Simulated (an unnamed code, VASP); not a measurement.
**ScSb2P3 in VASP and in the unnamed code**

File INCAR:

```
SYSTEM = ScSb2P3
  PREC = Accurate
  ENCUT = 600
  EDIFF = 1E-7
  ISMEAR = 0
  SIGMA = 0.1
  LREAL = .FALSE.
  LASPH = .TRUE.
  NELM = 60
  ALGO = Normal
  ISIF = 3
  LWAVE = .FALSE.
  LCHARG = .FALSE.
  GGA = PE
  IBRION = 2
  NSW = 90
  EDIFFG = -0.04
```

KPOINTS

```
regular mesh
0
G
  4 4 2
  0 0 0
```

The input POSCAR:

```
ScSb2P3
1.0
    2.8978201400     -3.0164635800      0.0000000000
    2.8978201400      3.0164635800      0.0000000000
    0.0000000000      0.0000000000      8.5906476400
Sc Sb P
1 2 3
Direct
    0.0000000000      0.0000000000      0.0000000000
    0.5000000000      0.5000000000      0.2682302200
    0.5000000000      0.5000000000      0.7317697800
    0.0000000000      0.5000000000      0.5000000000
    0.5000000000      0.0000000000      0.5000000000
    0.5000000000      0.5000000000      0.0000000000
```

Input for the unnamed code:

```yaml
crystal:
  lattice:
    - [2.89782014, -3.01646358, 0.0]
    - [2.89782014, 3.01646358, 0.0]
    - [0.0, 0.0, 8.59064764]
  atoms:
    - { symbol: Sc, position: [0.0, 0.0, 0.0] }
    - { symbol: Sb, position: [0.5, 0.5, 0.26823022] }
    - { symbol: Sb, position: [0.5, 0.5, 0.73176978] }
    - { symbol: P, position: [0.0, 0.5, 0.5] }
    - { symbol: P, position: [0.5, 0.0, 0.5] }
    - { symbol: P, position: [0.5, 0.5, 0.0] }
basis:
  ecutwfc: 420
kpoints:
  mp_grid: { grid: [4, 4, 2] }
hamiltonian:
  xc: pbe
scf:
  occupations: { method: gaussian, width: 0.1 }
  lower_state_search: "off"
output:
  forces: true
  stress: true
  eigenvalues: true
relax:
  adjacent_minimum: "off"
  f_tol: 0.04
  max_steps: 70
  cell: { stress_tol: 0.4 }
```

Alike in both runs: task relaxation of cell and atoms; functional PBE; k mesh 4 × 4 × 2; occupations gaussian, width 0.1 eV; no spin polarisation.

|  | VASP | unnamed code |
| --- | --- | --- |
| version | VASP 6.6.1 | unnamed code |
| potentials or method | VASP PAW PBE potentials, release 64 (Sc_sv, Sb, P) | scalar-relativistic, plane waves, PAW |
| plane-wave cutoff (eV) | 600 | 420 |
| valence electrons in the cell | 36 | 56 |

|  | VASP | unnamed code | unnamed code less VASP |
| --- | --- | --- | --- |
| gap on the k mesh at the Fermi level, each at its own relaxed structure (eV) | none | none | - |
| relaxed volume (Å³/atom) | 22.21 | 22.14 | -0.071 |
| relaxed length of the cell vector where the two differ most in proportion (Å) | 3.540 | 3.534 | -0.0055 |

A gap of «none» marks a metal or a gap that the smearing closes. VASP's potentials hold 36 valence electrons a cell and the unnamed code's 56, so a difference there can come from the potentials and not from the codes.

The k mesh is coarse, so the values compare programs but aren't converged. Neither program's run includes spin-orbit coupling.

Time and hardware:

|  | VASP | unnamed code |
| --- | --- | --- |
| wall time | not given | 42 s |
| run on | 1 core | 1 thread |
| processor | virtual AMD Turin | AMD EPYC 7R43 (Zen 3) |
| launch command | `mpirun -np 1 vasp_std > vasp.out` | `dft run input.yaml --threads 1 --pin off --max-ram 2560MiB --backend cpu --events-out ev --progress --plain --runs-dir out` |

Each run was timed once on a host shared with other jobs, which can slow it. The unnamed code's time covers its whole relaxation, of 12 steps. The unnamed code was a development build.
